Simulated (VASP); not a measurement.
# Rb (P6_3/mmc) in VASP: single point with PBEsol

Aim: the single point of Rb with PBEsol.

Everything below comes from runs of VASP 6.6.1. Logs are shortened: lines on timing, memory, paths and dates and some standing lists are left out, and cuts for length are marked.

### 1 The cell of the first run

It takes space group P6_3/mmc (No. 194, hexagonal). Conventional cell: a = 4.966 Å, b = 4.966 Å, c = 8.097 Å, α = 90.00°, β = 90.00°, γ = 120.00°.

This isn't the form of Rb at room conditions, which is bcc.

### 2 Single point, PBEsol

INCAR

```
  ALGO = Normal
  EDIFF = 1E-6
  ENCUT = 500
  GGA = PS
  GGA_COMPAT = False
  ISIF = 2
  ISMEAR = 0
  LASPH = True
  LCHARG = False
  LREAL = False
  LWAVE = False
  NBANDS = 16
  NELM = 120
  PREC = Accurate
  SIGMA = 0.1
```

KPOINTS

```
k-points
0
Gamma
  12 12 6
```

POSCAR

```
Rb
1.0
    4.9663491853      0.0000000000      0.0000000000
   -2.4831745927      4.3009845586      0.0000000000
    0.0000000000      0.0000000000      8.0972585833
Rb
2
Direct
    0.3333333333      0.6666666667      0.2500000000
    0.6666666667      0.3333333333      0.7500000000
```

Potentials or basis: VASP PAW PBE potentials, release 64 (Rb_sv).

Command:

```console
$ cat potpaw_PBE.64/Rb_sv/POTCAR > POTCAR
$ mpirun -np 1 vasp_std > vasp.out
```

OUTCAR:

```text
EDIFF = 1E-6
   ENCUT = 500
   GGA = PS
   ISIF = 2
   ISMEAR = 0
   LASPH = True
   LREAL = False
   NELM = 120
   PREC = Accurate

 ion  position               nearest neighbor table
   1  0.333  0.667  0.250-   2 4.96   2 4.96   2 4.96   2 4.96   2 4.96   2 4.96
   2  0.667  0.333  0.750-   1 4.96   1 4.96   1 4.96   1 4.96   1 4.96   1 4.96

  LATTYP: Found a hexagonal cell.
 ALAT       =     4.9663491853
 C/A-ratio  =     1.6304247408

  Lattice vectors:

 A1 = (   4.9663491853,   0.0000000000,   0.0000000000)
 A2 = (  -2.4831745927,   4.3009845586,   0.0000000000)
 A3 = (   0.0000000000,   0.0000000000,   8.0972585833)

Analysis of symmetry for initial positions (statically):
=====================================================================
 Subroutine PRICEL returns:
 Original cell was already a primitive cell.

 Routine SETGRP: Setting up the symmetry group for a
 hexagonal supercell.

 Subroutine GETGRP returns: Found 24 space group operations
 (whereof 12 operations were pure point group operations)
 out of a pool of 24 trial point group operations.

The static configuration has the point symmetry D_3d.
 The point group associated with its full space group is D_6h.

Analysis of symmetry for dynamics (positions and initial velocities):
=====================================================================
 Subroutine PRICEL returns:
 Original cell was already a primitive cell.

 Routine SETGRP: Setting up the symmetry group for a
 hexagonal supercell.

 Subroutine GETGRP returns: Found 24 space group operations
 (whereof 12 operations were pure point group operations)
 out of a pool of 24 trial point group operations.

The dynamic configuration has the point symmetry D_3d.
 The point group associated with its full space group is D_6h.

 Subroutine INISYM returns: Found 24 space group operations
 (whereof 12 operations are pure point group operations),
 and found     1 'primitive' translations

----------------------------------------------------------------------------------------

                                     Primitive cell

  volume of cell :     172.9590

  direct lattice vectors                    reciprocal lattice vectors
     4.966349185  0.000000000  0.000000000     0.201355153  0.116252452  0.000000000
    -2.483174593  4.300984559  0.000000000     0.000000000  0.232504904  0.000000000
     0.000000000  0.000000000  8.097258583     0.000000000  0.000000000  0.123498588

  length of vectors
     4.966349185  4.966349185  8.097258583     0.232504904  0.232504904  0.123498588

  position of ions in fractional coordinates (direct lattice)
     0.333333333  0.666666667  0.250000000
     0.666666667  0.333333333  0.750000000

  ion indices of the primitive-cell ions
   primitive index   ion index
                 1           1
                 2           2

----------------------------------------------------------------------------------------

 KPOINTS: k-points

Automatic generation of k-mesh.
 Grid dimensions read from file:
 generate k-points for:   12   12    6

 Generating k-lattice:

  Cartesian coordinates                     Fractional coordinates (reciprocal lattice)
     0.016779596  0.009687704  0.000000000     0.083333333 -0.000000000  0.000000000
     0.000000000  0.019375409  0.000000000     0.000000000  0.083333333  0.000000000
     0.000000000  0.000000000  0.020583098     0.000000000  0.000000000  0.166666667

  Length of vectors
     0.019375409  0.019375409  0.020583098

  Shift w.r.t. Gamma in fractional coordinates (k-lattice)
     0.000000000  0.000000000  0.000000000

 Subroutine IBZKPT returns following result:
 ===========================================

 Found     76 irreducible k-points:

 Following reciprocal coordinates:
            Coordinates               Weight
  0.000000  0.000000  0.000000      1.000000
  0.083333  0.000000  0.000000      6.000000
  0.166667  0.000000  0.000000      6.000000
  0.250000  0.000000  0.000000      6.000000
  0.333333  0.000000  0.000000      6.000000
  0.416667  0.000000  0.000000      6.000000
[... 16 lines left out ...]
  0.250000  0.000000  0.166667     12.000000
  0.333333  0.000000  0.166667     12.000000
 [... further k-points ...]
   k-points           NKPTS =     76   k-points in BZ     NKDIM =     76   number of bands    NBANDS=     16
   number of dos      NEDOS =    301   number of ions     NIONS =      2
   total plane-waves  NPLWV =  77760
   dimension x,y,z NGX =    36 NGY =   36 NGZ =   60
   dimension x,y,z NGXF=    72 NGYF=   72 NGZF=  120
   ions per type =               2
   NGX,Y,Z   is equivalent  to a cutoff of  12.05, 12.05, 12.32 a.u.
   NGXF,Y,Z  is equivalent  to a cutoff of  24.10, 24.10, 24.64 a.u.
 SYSTEM =  unknown system
   PREC   = accura    normal or accurate (medium, high low for compatibility)
   ISTART =      0    job   : 0-new  1-cont  2-samecut
   ICHARG =      2    charge: 1-file 2-atom 10-const
   ISPIN  =      1    spin polarized calculation?
   LNONCOLLINEAR =      F non collinear calculations
   LSORBIT =      F    spin-orbit coupling
   LASPH  =      T    aspherical Exc in radial PAW
   ENCUT  =  500.0 eV  36.75 Ry    6.06 a.u.   9.05  9.05 14.76*2*pi/ulx,y,z
   NELM   =    120;   NELMIN=  2; NELMDL= -5     # of ELM steps
   EDIFF  = 0.1E-05   stopping-criterion for ELM
   LREAL  =      F    real-space projection
   EDIFFG = 0.1E-04   stopping-criterion for IOM
   NSW    =      0    number of steps for IOM
   IBRION =     -1    ionic relax: 0-MD 1-quasi-New 2-CG
   NFREE  =      0    steps in history (QN), initial steepest desc. (CG)
   ISIF   =      2    stress and relaxation
   ISYM   =      2    0-nonsym 1-usesym 2-fastsym
   POTIM  = 0.5000    time-step for ionic-motion
   TEBEG  =    0.0;   TEEND  =   0.0 temperature during run
   PSTRESS=    0.0 pullay stress
   NELECT =      18.0000    total number of electrons
   NUPDOWN=      -1.0000    fix difference up-down
   EMIN   =  10.00;   EMAX   =-10.00  energy-range for DOS
   EFERMI =   0.00;   METHOD = LEGACY
   ISMEAR =     0;   SIGMA  =   0.10  broadening in eV -4-tet -1-fermi 0-gaus
   EFERMI_NEDOS =   21; number of points for ismear=-14 and -15
   IALGO  =     38    algorithm
   IMIX   =      4    mixing-type and parameters
     AMIX     =   0.40;   BMIX     =  1.00
     AMIX_MAG =   1.60;   BMIX_MAG =  1.00
  volume/ion in A,a.u.               =      86.48       583.59
  Fermi-wavevector in a.u.,A,eV,Ry     =   0.770048  1.455180  8.067906  0.592974
  Thomas-Fermi vector in A             =   1.871168
   LORBIT       =      0    0 simple, 1 ext, 2 COOP (PROOUT), +10 PAW based schemes
   GGA     = PS    functional components
   LHFCALC =     F    Hartree Fock is set to
   AEXX    =    0.0000 exact exchange contribution
   IVDW    =     0    specifies the selected vdW correction
   LEPSILON=     F    determine dielectric tensor
   LRPA    =     F    only Hartree local field effects (RPA)
 non-spin polarized calculation
 Gauss-broadening in eV      SIGMA  =   0.10
  energy-cutoff  :      500.00
  volume of cell :      172.96
 maximum number of plane-waves:      4419
   NGX = 19   NGY = 19   NGZ = 29

 number of electron      18.0000000 magnetization

 Free energy of the ion-electron system (eV)
  ---------------------------------------------------
  ext. energy  EPLUGINS =         0.00000000
  ---------------------------------------------------
  free energy    TOTEN  =        -2.05646208 eV

  energy without entropy =       -2.04756884  energy(sigma->0) =       -2.05201546

 E-fermi :   0.0407     XC(G=0):  -5.6483

 val. band max:        0.0235771326   @ k =   0.1667   0.0000   0.1667
 cond. band min:       0.0438180605   @ k =   0.3333   0.1667   0.3333
 fundamental gap:      0.0202409279
 Fermi energy:         0.0406621040

 k-point     1 :       0.0000    0.0000    0.0000
  band No.  band energies     occupation
      1     -28.7634      2.00000
      2     -28.7584      2.00000
      3     -12.9201      2.00000
      4     -12.8220      2.00000
      5     -12.8220      2.00000
      6     -12.8064      2.00000
[... 8 lines left out ...]
     15       3.9942      0.00000
     16       3.9942      0.00000

 k-point     2 :       0.0833    0.0000    0.0000
  band No.  band energies     occupation
      1     -28.7631      2.00000
      2     -28.7583      2.00000
      3     -12.9175      2.00000
      4     -12.8278      2.00000
      5     -12.8239      2.00000
      6     -12.8124      2.00000
[... 8 lines left out ...]
     15       3.8608      0.00000
     16       4.0711      0.00000

 k-point     3 :       0.1667    0.0000    0.0000
  band No.  band energies     occupation
      1     -28.7623      2.00000
      2     -28.7579      2.00000
      3     -12.9102      2.00000
      4     -12.8436      2.00000
      5     -12.8288      2.00000
      6     -12.8285      2.00000
[... 8 lines left out ...]
     15       3.7761      0.00000
     16       4.0714      0.00000

 k-point     4 :       0.2500    0.0000    0.0000
  band No.  band energies     occupation
      1     -28.7611      2.00000
      2     -28.7574      2.00000
      3     -12.8993      2.00000
      4     -12.8653      2.00000
      5     -12.8500      2.00000
      6     -12.8353      2.00000
[... 8 lines left out ...]
     15       3.8501      0.00000
     16       4.0121      0.00000
[... 324 lines left out ...]
 k-point    22 :       0.1667    0.0000    0.1667
  band No.  band energies     occupation
      1     -28.7620      2.00000
      2     -28.7582      2.00000
      3     -12.9047      2.00000
      4     -12.8417      2.00000
      5     -12.8332      2.00000
      6     -12.8275      2.00000
[... 8 lines left out ...]
     15       3.7379      0.00000
     16       4.0115      0.00000

 k-point    23 :       0.2500    0.0000    0.1667
  band No.  band energies     occupation
      1     -28.7609      2.00000
      2     -28.7577      2.00000
      3     -12.8975      2.00000
      4     -12.8615      2.00000
      5     -12.8538      2.00000
      6     -12.8338      2.00000
[... 8 lines left out ...]
     15       3.8203      0.00000
     16       4.0189      0.00000

 k-point    24 :       0.3333    0.0000    0.1667
  band No.  band energies     occupation
      1     -28.7597      2.00000
      2     -28.7572      2.00000
      3     -12.8975      2.00000
      4     -12.8778      2.00000
      5     -12.8687      2.00000
      6     -12.8400      2.00000
[... 8 lines left out ...]
     15       3.6824      0.00000
     16       4.2484      0.00000

 [... further k-points ...]
[... 5 lines left out ...]
  --------------------------------------------------------------------------------------
  -------------------------------------------------------------------------------------
  Total        0.0060095      0.0060095     -0.0021971     -0.0000000      0.0000000     -0.0000000
  in kB        0.0556679      0.0556679     -0.0203529     -0.0000000      0.0000000     -0.0000000
  external PRESSURE =       0.0303276 kB  Pullay stress =       0.0000000 kB

 VOLUME and BASIS-vectors are now :
 -----------------------------------------------------------------------------
  energy-cutoff  :      500.00
  volume of cell :      172.96
      direct lattice vectors                 reciprocal lattice vectors
     4.966349185  0.000000000  0.000000000     0.201355153  0.116252452  0.000000000
    -2.483174593  4.300984559  0.000000000     0.000000000  0.232504904  0.000000000
     0.000000000  0.000000000  8.097258583     0.000000000  0.000000000  0.123498588

 POSITION                                       TOTAL-FORCE (eV/Angst)
 -----------------------------------------------------------------------------------
     -0.00000      2.86732      2.02431         0.000000      0.000000      0.000000
      2.48317      1.43366      6.07294        -0.000000     -0.000000     -0.000000
 -----------------------------------------------------------------------------------
    total drift:                               -0.000000      0.000000     -0.000000

  FREE ENERGIE OF THE ION-ELECTRON SYSTEM (eV)
  ---------------------------------------------------
  free  energy   TOTEN  =        -2.0564620781 eV

  energy  without entropy=       -2.0475688363  energy(sigma->0) =       -2.05201546
```

Run time: 2.4 min. Hardware: 1 thread of Intel Xeon 8481C, shared host; peak memory 0.35 GiB.

Results:

| Item | Value |
| --- | --- |
| Free energy | -2.0565 eV |
| Pressure | 0.0 GPa |
| Band gap on the k mesh | zero (bands 9 and 10 overlap by 2.41 eV) |

Caveat: the PAW data sets were made with another functional, which shifts forces and pressure a little.

The gap in the log of VASP goes by the Fermi energy; the results here count the filled bands.